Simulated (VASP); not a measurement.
# Ga15N15F (a cell with a defect) in VASP: a series of runs, part 2 of 2

VASP 6.6.1. Earlier steps stand in the parts before.

## Step 4: Single point, PBE, collinear spin

The input, INCAR:

```
  PREC = Accurate
  ENCUT = 520
  EDIFF = 1E-6
  ISMEAR = 0
  SIGMA = 0.01
  LREAL = Auto
  LASPH = True
  NELM = 150
  ALGO = Normal
  ISIF = 2
  LWAVE = False
  LCHARG = False
  ISPIN = 2
  MAGMOM = 0 0 0 0 0 0 0 0 0 0 0 0 0 0 0 0 0 0.01 0 0 0 0 0 0.32 0.01 0.01 0.12 0.33 0 0.01 0
  LORBIT = 11
  NUPDOWN = 1.0
  GGA = PE
  NBANDS = 164
```

The input, KPOINTS:

```
Automatic mesh
0
Gamma
  1 1 1
  0.25 0.25 0.25
```

The input, POSCAR:

```
Ga15N15F
1.0
    6.4372426888      0.0000000007      0.0000000000
   -3.2186213488      5.5748157007      0.0000000000
    0.0000000000      0.0000000000     10.4870679900
Ga F N
15 1 15
Direct
    0.3393201145      0.1656262449      0.2309644268
    0.1420485017      0.3423367478      0.5060035619
    0.3489141485      0.1713331797      0.7455512056
    0.1672020906      0.3329934765      0.9971641697
    0.3377578527      0.6646690419      0.2480884646
    0.1479903839      0.8038643049      0.5058623684
    0.3388610326      0.6656744216      0.7506271047
    0.1675406451      0.8333784785      0.9967910514
    0.8349144749      0.1606581750      0.2505596803
    0.8326087903      0.1661146857      0.7479651865
    0.6718141001      0.3357433379      0.9954844829
    0.8355312659      0.6667205881      0.2506883237
    0.6622582968      0.8299131001      0.5045267351
    0.8332509593      0.6592558707      0.7478284245
    0.6683718590      0.8336290965      0.9985289897
    0.3240134504      0.1622307211      0.4303802783
    0.1699722903      0.3320712674      0.1880025677
    0.3354551235      0.1674427639      0.9391306889
    0.1707290593      0.3310398843      0.6882747669
    0.3330044757      0.6644496393      0.4377171803
    0.1697799652      0.8301195108      0.1879524330
    0.3344199540      0.6662048691      0.9381102958
    0.1719351971      0.8344656186      0.6890020539
    0.8406937364      0.1458533176      0.4332690837
    0.6743811143      0.3342470692      0.1887749115
    0.8360931190      0.1654888188      0.9390724113
    0.6753230857      0.3342623578      0.6950260519
    0.8481787128      0.7020577244      0.4322476714
    0.6670023334      0.8298811826      0.1860416189
    0.8365129591      0.6694014590      0.9391286718
    0.6695149757      0.8313255109      0.6905268221
```

On the command line:

```
> cat potpaw_PBE.64/Ga_d/POTCAR potpaw_PBE.64/F/POTCAR potpaw_PBE.64/N/POTCAR > POTCAR
> mpirun -np 1 vasp_std > vasp.out
```

It took 15 min on 1 thread of Intel Xeon 6975P-C (Granite Rapids), shared host; peak memory 0.86 GiB.

Results (log left out):

```yaml
Free_energy: -186.9788 eV
Pressure: 0.5 GPa
Largest_force: 0.147 eV/Å
Net_moment: 1.00 μB per cell
Site_moments: Ga -0.00, +0.00, -0.01 (each value once); F +0.00; N +0.00, +0.01, -0.00, +0.27, +0.13 (each value once) μB
Valence_electrons_inside_the_program's_atomic_spheres: Ga 11.77, 11.79, 11.81, 11.83, 11.82, 11.78, 11.84, 11.80, 11.87 (each value once); F 6.07; N 3.72, 3.71, 3.68, 3.69, 3.73 (each value once)
```

Forces on the atoms (eV/Å):
```
Ga  -0.019  0.028 -0.023
Ga  -0.074 -0.057 -0.073
Ga  -0.118  0.009 -0.009
Ga   0.040 -0.004  0.010
Ga  -0.049  0.039  0.013
Ga  -0.046 -0.119 -0.062
Ga  -0.041  0.025  0.011
Ga   0.073 -0.027  0.030
Ga  -0.052  0.037  0.107
Ga   0.011 -0.011  0.006
Ga   0.054 -0.039  0.057
Ga  -0.056  0.044  0.075
Ga   0.109  0.025 -0.096
Ga  -0.069  0.110 -0.023
Ga   0.034 -0.031  0.033
F    0.012 -0.017  0.048
N   -0.033  0.009  0.002
N    0.031 -0.027 -0.060
N    0.042  0.006  0.041
N   -0.028  0.063  0.007
N    0.040  0.031 -0.046
N   -0.004  0.000 -0.019
N    0.021 -0.005 -0.058
N    0.131  0.005  0.001
N   -0.029 -0.055 -0.048
N    0.001  0.009  0.002
N   -0.004 -0.006  0.019
N    0.013 -0.024  0.076
N   -0.006  0.009 -0.035
N    0.006 -0.021 -0.050
N    0.011 -0.007  0.063
```

Stress tensor (GPa, compression positive):
```
-0.41 -0.05  0.07
-0.05 -0.25  0.05
 0.07  0.05  2.21
```

Caveat: the k points lie up to 0.56 Å⁻¹ apart; the total moment is fixed, so each spin has its own Fermi level and the state may be an excited one.

## Step 5: Single point, PBE, collinear spin

The input, INCAR:

```
SYSTEM = Ga15N15F
  PREC = Accurate
  ENCUT = 520
  EDIFF = 1E-6
  ISMEAR = 0
  SIGMA = 0.01
  LREAL = Auto
  LASPH = .True.
  NELM = 150
  ALGO = Normal
  ISIF = 2
  LWAVE = .False.
  LCHARG = .False.
  ISPIN = 2
  MAGMOM = 0 0 0 0 0 0 0 0 0 0 0 0 0 0 0 0.01 0.02 0.05 0 0 0.01 0 0 0.43 0.02 0.05 0.58 0.41 0.02 0.05 0
  LORBIT = 11
  NUPDOWN = 2.0
  GGA = PE
  NELECT = 276.0
  NBANDS = 164
```

KPOINTS is that of step 4.

The input, POSCAR:

```
Ga15N15F
1.0
    6.4372426888      0.0000000007      0.0000000000
   -3.2186213488      5.5748157007      0.0000000000
    0.0000000000      0.0000000000     10.4870679900
Ga F N
15 1 15
Direct
    0.3378014054      0.1676935314      0.2310119622
    0.1470800874      0.3455660886      0.5050099903
    0.3347276082      0.1671535209      0.7489555407
    0.1661819333      0.3367631334      0.9983283040
    0.3368414638      0.6670593273      0.2478478748
    0.1495946397      0.8076480744      0.5049131197
    0.3371361286      0.6679802115      0.7523748115
    0.1669202219      0.8349984620      0.9985015628
    0.8333994316      0.1639012991      0.2499575425
    0.8367080205      0.1636903577      0.7500158576
    0.6702861767      0.3386253289      0.9978138913
    0.8343076581      0.6693580264      0.2503086547
    0.6590005022      0.8308531693      0.5045113906
    0.8377988694      0.6732506754      0.7503537353
    0.6656756659      0.8357504125      0.9995464066
    0.3219587351      0.1636095552      0.4342383521
    0.1681972419      0.3336964015      0.1886696251
    0.3343570001      0.1697529822      0.9391749676
    0.1698151485      0.3344948446      0.6880449601
    0.3324501586      0.6668812588      0.4376394430
    0.1685756573      0.8324265849      0.1888325320
    0.3330403498      0.6685480712      0.9387289370
    0.1707753110      0.8359502462      0.6885754071
    0.8413781732      0.1486447028      0.4341099994
    0.6728952170      0.3370700285      0.1895533220
    0.8340391156      0.1686854624      0.9390146243
    0.6720103359      0.3362234759      0.7080996743
    0.8460864777      0.7023403914      0.4331510318
    0.6666819121      0.8333861144      0.1865925434
    0.8354582544      0.6718229214      0.9389325607
    0.6668694456      0.8332228423      0.6903751476
```

Potentials or basis: VASP PAW PBE potentials, release 64 (Ga_d, F, N).

On the command line:

```
> cat potpaw_PBE.64/Ga_d/POTCAR potpaw_PBE.64/F/POTCAR potpaw_PBE.64/N/POTCAR > POTCAR
> mpirun -np 1 vasp_std > vasp.out
```

OUTCAR:

```text
SYSTEM = Ga15N15F
   PREC = Accurate
   ENCUT = 520
   EDIFF = 1E-6
   ISMEAR = 0
   LREAL = Auto
   LASPH = .True.
   NELM = 150
   ISIF = 2
   ISPIN = 2
   LORBIT = 11
   NUPDOWN = 2.0
   GGA = PE
   NELECT = 276.0

 ion  position               nearest neighbor table
   1  0.338  0.168  0.231-  25 1.92  21 1.92  17 1.92  16 2.13
   2  0.147  0.346  0.505-  24 1.88  19 1.93  20 1.93  16 2.12
   3  0.335  0.167  0.749-  27 1.93  23 1.95  19 1.96  18 1.99
   4  0.166  0.337  0.998-  22 1.95  26 1.95  18 1.97  17 2.00
   5  0.337  0.667  0.248-  29 1.95  17 1.96  21 1.96  20 1.99
   6  0.150  0.808  0.505-  28 1.88  23 1.93  20 1.94  16 2.12
   7  0.337  0.668  0.752-  31 1.95  22 1.95  19 1.98  23 1.98
   8  0.167  0.835  0.999-  30 1.95  22 1.96  18 1.97  21 2.00
   9  0.833  0.164  0.250-  24 1.94  29 1.96  25 1.97  17 1.97
  10  0.837  0.164  0.750-  27 1.93  31 1.95  19 1.97  26 1.98
  11  0.670  0.339  0.998-  30 1.96  26 1.96  18 1.97  25 2.01
  12  0.834  0.669  0.250-  28 1.93  25 1.96  29 1.97  21 1.97
  13  0.659  0.831  0.505-  28 1.92  24 1.93  31 1.95  20 1.95
  14  0.838  0.673  0.750-  27 1.93  31 1.95  23 1.97  30 1.98
  15  0.666  0.836  1.000-  22 1.96  26 1.96  29 1.96  30 1.97
  16  0.322  0.164  0.434-   6 2.12   2 2.12   1 2.13
  17  0.168  0.334  0.189-   1 1.92   5 1.96   9 1.97   4 2.00
  18  0.334  0.170  0.939-   8 1.97   4 1.97  11 1.97   3 1.99
  19  0.170  0.334  0.688-   2 1.93   3 1.96  10 1.97   7 1.98
  20  0.332  0.667  0.438-   2 1.93   6 1.94  13 1.95   5 1.99
  21  0.169  0.832  0.189-   1 1.92   5 1.96  12 1.97   8 2.00
  22  0.333  0.669  0.939-   4 1.95   7 1.95   8 1.96  15 1.96
  23  0.171  0.836  0.689-   6 1.93   3 1.95  14 1.97   7 1.98
  24  0.841  0.149  0.434-   2 1.88  13 1.93   9 1.94
  25  0.673  0.337  0.190-   1 1.92  12 1.96   9 1.97  11 2.01
  26  0.834  0.169  0.939-   4 1.95  11 1.96  15 1.96  10 1.98
  27  0.672  0.336  0.708-   3 1.93  14 1.93  10 1.93
  28  0.846  0.702  0.433-   6 1.88  13 1.92  12 1.93
  29  0.667  0.833  0.187-   5 1.95   9 1.96  15 1.96  12 1.97
  30  0.835  0.672  0.939-   8 1.95  11 1.96  15 1.97  14 1.98
  31  0.667  0.833  0.690-  10 1.95  14 1.95  13 1.95   7 1.95

  LATTYP: Found a hexagonal cell.
 ALAT       =     6.4372426888
 C/A-ratio  =     1.6291242224

  Lattice vectors:

 A1 = (   6.4372426888,   0.0000000007,   0.0000000000)
 A2 = (  -3.2186213488,   5.5748157007,   0.0000000000)
 A3 = (   0.0000000000,   0.0000000000,  10.4870679900)

Analysis of symmetry for initial positions (statically):
=====================================================================
 Subroutine PRICEL returns:
 Original cell was already a primitive cell.

 Routine SETGRP: Setting up the symmetry group for a
 hexagonal supercell.

 Subroutine GETGRP returns: Found  1 space group operations
 (whereof  1 operations were pure point group operations)
 out of a pool of 24 trial point group operations.

The static configuration has the point symmetry C_1 .

Analysis of symmetry for dynamics (positions and initial velocities):
=====================================================================
 Subroutine PRICEL returns:
 Original cell was already a primitive cell.

 Routine SETGRP: Setting up the symmetry group for a
 hexagonal supercell.

 Subroutine GETGRP returns: Found  1 space group operations
 (whereof  1 operations were pure point group operations)
 out of a pool of 24 trial point group operations.

The dynamic configuration has the point symmetry C_1 .
[... 164 lines left out ...]
   NUPDOWN=       2.0000    fix difference up-down
   EMIN   =  10.00;   EMAX   =-10.00  energy-range for DOS
   EFERMI =   0.00;   METHOD = LEGACY
   ISMEAR =     0;   SIGMA  =   0.01  broadening in eV -4-tet -1-fermi 0-gaus
   EFERMI_NEDOS =   21; number of points for ismear=-14 and -15
   IALGO  =     38    algorithm
   IMIX   =      4    mixing-type and parameters
     AMIX     =   0.40;   BMIX     =  1.00
     AMIX_MAG =   1.60;   BMIX_MAG =  1.00
  volume/ion in A,a.u.               =      12.14        81.93
  Fermi-wavevector in a.u.,A,eV,Ry     =   1.476329  2.789857 29.654525  2.179546
  Thomas-Fermi vector in A             =   2.590869
   LORBIT       =     11    0 simple, 1 ext, 2 COOP (PROOUT), +10 PAW based schemes
   GGA     = PE    functional components
   LHFCALC =     F    Hartree Fock is set to
   AEXX    =    0.0000 exact exchange contribution
   IVDW    =     0    specifies the selected vdW correction
   LEPSILON=     F    determine dielectric tensor
   LRPA    =     F    only Hartree local field effects (RPA)
 spin polarized calculation
 Gauss-broadening in eV      SIGMA  =   0.01
  energy-cutoff  :      520.00
  volume of cell :      376.34
 maximum number of plane-waves:     10144
   NGX = 23   NGY = 23   NGZ = 39

 number of electron     275.9999973 magnetization       2.0000010

 Free energy of the ion-electron system (eV)
  ---------------------------------------------------
  ext. energy  EPLUGINS =         0.00000000
  ---------------------------------------------------
  free energy    TOTEN  =      -191.67115057 eV

  energy without entropy =     -191.67115057  energy(sigma->0) =     -191.67115057

 E-fermi :   4.3239     XC(G=0): -11.1720

 val. band max:        4.2353211283   @ k =  -0.2500   0.5000   0.2500
 cond. band min:       4.5616812981   @ k =   0.2500   0.5000   0.2500
 fundamental gap:      0.3263601698
 Fermi energy:         4.0906844329

 spin component 1

 k-point     1 :       0.2500    0.2500    0.2500
  band No.  band energies     occupation
      1     -19.4235      1.00000
      2     -11.0255      1.00000
      3     -10.8659      1.00000
      4     -10.7608      1.00000
      5     -10.7404      1.00000
      6     -10.6664      1.00000
[... 907 lines left out ...]
    149      10.3624      0.00000
    150      10.4598      0.00000
 Fermi energy:         4.3239441854

 spin component 2

 k-point     1 :       0.2500    0.2500    0.2500
  band No.  band energies     occupation
      1     -19.4137      1.00000
      2     -10.9864      1.00000
      3     -10.8242      1.00000
      4     -10.7323      1.00000
      5     -10.6863      1.00000
      6     -10.6024      1.00000
[... 907 lines left out ...]
    149      10.3949      0.00000
    150      10.5228      0.00000
 [bands above 150 left out]

------------------------ aborting loop because EDIFF is reached ----------------------------------------

  FORCE on cell =-STRESS in cart. coord.  units (eV):
  Direction    XX          YY          ZZ          XY          YZ          ZX
  --------------------------------------------------------------------------------------
  -------------------------------------------------------------------------------------
  Total       -8.6285973     -8.7970760     -4.1216568      0.3914149      0.0285961      0.0234650
  in kB      -36.7338376    -37.4510886    -17.5468001      1.6663395      0.1217399      0.0998957
  external PRESSURE =     -30.5772421 kB  Pullay stress =       0.0000000 kB

 VOLUME and BASIS-vectors are now :
 -----------------------------------------------------------------------------
  energy-cutoff  :      520.00
  volume of cell :      376.34
      direct lattice vectors                 reciprocal lattice vectors
     6.437242689  0.000000001  0.000000000     0.155346015  0.089689064  0.000000000
    -3.218621349  5.574815701  0.000000000    -0.000000000  0.179378127  0.000000000
     0.000000000  0.000000000 10.487067990     0.000000000  0.000000000  0.095355537

 POSITION                                       TOTAL-FORCE (eV/Angst)
 -----------------------------------------------------------------------------------
      1.63477      0.93486      2.42264        -0.051312      0.033355     -0.036283
     -0.16546      1.92647      5.29607        -0.089913     -0.078313     -0.063669
      1.61672      0.93185      7.85435        -0.090657      0.037830      0.029171
     -0.01416      1.87739     10.46954         0.060488     -0.012253      0.042129
      0.02132      3.71873      2.59920        -0.026376      0.021071     -0.018917
     -1.63654      4.50249      5.29506         0.008116     -0.087899     -0.037002
[... 23 lines left out ...]
      3.21570      3.74529      9.84665        -0.020294     -0.040353     -0.011197
      1.61097      4.64506      7.24001         0.008935     -0.000324      0.063501
 -----------------------------------------------------------------------------------
    total drift:                               -0.004065      0.001292      0.004176

  FREE ENERGIE OF THE ION-ELECTRON SYSTEM (eV)
  ---------------------------------------------------
  free  energy   TOTEN  =      -191.6711505673 eV

  energy  without entropy=     -191.6711505673  energy(sigma->0) =     -191.67115057

 total charge

# of ion       s       p       d       tot
------------------------------------------
    1        0.813   0.790  10.148  11.751
    2        0.807   0.808  10.151  11.767
    3        0.787   0.862  10.160  11.810
    4        0.788   0.853  10.160  11.801
    5        0.785   0.852  10.161  11.798
    6        0.806   0.805  10.150  11.761
[... 23 lines left out ...]
   30        1.237   2.473   0.000   3.710
   31        1.232   2.493   0.000   3.725
--------------------------------------------------
tot         32.210  53.943 152.404 238.556

 magnetization (x)

# of ion       s       p       d       tot
------------------------------------------
    1       -0.000  -0.000   0.000  -0.000
    2       -0.003  -0.002   0.006   0.001
    3       -0.005  -0.008   0.010  -0.003
    4       -0.001   0.002   0.002   0.003
    5       -0.000   0.000   0.001   0.001
    6       -0.004  -0.002   0.006   0.001
[... 23 lines left out ...]
   30        0.002   0.043   0.000   0.045
   31       -0.001  -0.001   0.000  -0.001
--------------------------------------------------
tot          0.006   1.312   0.074   1.392
```

It took 17 min on 1 thread of Intel Xeon 6975P-C (Granite Rapids), shared host; peak memory 0.86 GiB.

Results:

```yaml
Free_energy: -191.6712 eV
Largest_force: 0.207 eV/Å
Net_moment: 2.00 μB per cell
Site_moments: Ga -0.00, +0.00 (each value once); F +0.01; N +0.01, +0.04, +0.00, +0.35, +0.02, +0.05, +0.50, -0.00 (each value once) μB
Valence_electrons_inside_the_program's_atomic_spheres: Ga 11.75, 11.77, 11.81, 11.80, 11.76, 11.82, 11.78, 11.86 (each value once); F 6.06; N 3.71, 3.70, 3.72, 3.65, 3.62, 3.66, 3.73 (each value once)
```

Forces in eV/Å, atoms in the order of the input:
```
Ga  -0.051  0.033 -0.036
Ga  -0.090 -0.078 -0.064
Ga  -0.091  0.038  0.029
Ga   0.060 -0.012  0.042
Ga  -0.026  0.021 -0.019
Ga   0.008 -0.088 -0.037
Ga  -0.029  0.023  0.015
Ga   0.089 -0.028  0.021
Ga  -0.006 -0.001  0.112
Ga   0.008 -0.022  0.010
Ga   0.050 -0.029  0.030
Ga  -0.084  0.070  0.018
Ga   0.101  0.064 -0.091
Ga  -0.089  0.063 -0.039
Ga   0.039 -0.042  0.045
F    0.045 -0.004  0.043
N   -0.023  0.054 -0.010
N    0.001 -0.014 -0.023
N    0.038  0.006  0.034
N   -0.059  0.060  0.022
N    0.014  0.032 -0.045
N   -0.010  0.010 -0.023
N    0.021 -0.009 -0.076
N    0.166 -0.119 -0.034
N   -0.030 -0.058 -0.015
N    0.021  0.011 -0.044
N    0.006 -0.005  0.065
N   -0.063  0.094  0.054
N   -0.005 -0.030 -0.035
N   -0.020 -0.040 -0.011
N    0.009  0.000  0.064
```

Caveat: the k points lie up to 0.56 Å⁻¹ apart; the cell carries a net charge on a neutralising background, which shifts energy and pressure; the cell is charged against a uniform background, so pressure and absolute levels hang on convention; the total moment is fixed, so each spin has its own Fermi level and the state may be an excited one.
